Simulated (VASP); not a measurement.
A run of VASP 6.6.1 is set up as follows.

Contents of POSCAR:

```
B4AsN3
1.0
    4.6107635508     -1.3875484992     -0.0190970965
    4.6107635508      1.3875484992     -0.0190970965
   -0.8580009139      0.0000000000      4.8043984574
N As B
3 1 4
Direct
    0.0097468118      0.0097468118      0.0171067164
    0.4952585931      0.4952585931      0.4823497842
    0.7473539424      0.7473539424      0.2518347822
    0.2509323528      0.2509323528      0.7496190639
    0.4641930062      0.4641930062      0.8258479657
    0.9303721096      0.9303721096      0.3142450551
    0.1829161110      0.1829161110      0.1001100729
    0.6692270731      0.6692270731      0.5088865596
```

File INCAR.step1:

```
PREC = Accurate
ENCUT = 520
ISMEAR = -1
SIGMA = 0.02
LREAL = F
LASPH = T
NELM = 80
NBANDS = 26
GGA = PE
ALGO = Normal
EDIFF = 1E-4
LWAVE = T
LCHARG = F
```

The input INCAR.step2:

```
PREC = Accurate
ENCUT = 520
EDIFF = 1E-6
ISMEAR = -1
SIGMA = 0.02
LREAL = F
LASPH = T
NELM = 80
ALGO = Normal
ISIF = 2
LWAVE = F
LCHARG = F
METAGGA = R2SCAN
LMIXTAU = T
NBANDS = 26
ISTART = 1
```

Contents of KPOINTS:

```
Automatic mesh
0
Gamma
  10 10 6
```

Potentials or basis: VASP PAW PBE potentials, release 64 (N, As, B).

Run with:

```sh
$ cat potpaw_PBE.64/N/POTCAR potpaw_PBE.64/As/POTCAR potpaw_PBE.64/B/POTCAR > POTCAR
$ cp INCAR.step1 INCAR
$ mpirun -np 1 vasp_std > vasp.out
$ cp INCAR.step2 INCAR
$ mpirun -np 1 vasp_std > vasp.out
```

Task: Predict the largest force.

Result: 0.117 eV/Å.

Task: What does it give for the pressure?

Result: 1.1 GPa.

Stress tensor (GPa, compression positive):
```
1.17 0.00 0.05
0.00 0.95 0.00
0.05 0.00 1.11
```

Caveat: the PAW data sets were made with another functional, which shifts forces and pressure a little.

Time and hardware: the r2SCAN single point behind this (8 atoms in its input) took 9.8 min on one MPI rank of Intel Xeon Platinum 8488C (Sapphire Rapids). The host was shared with other jobs.
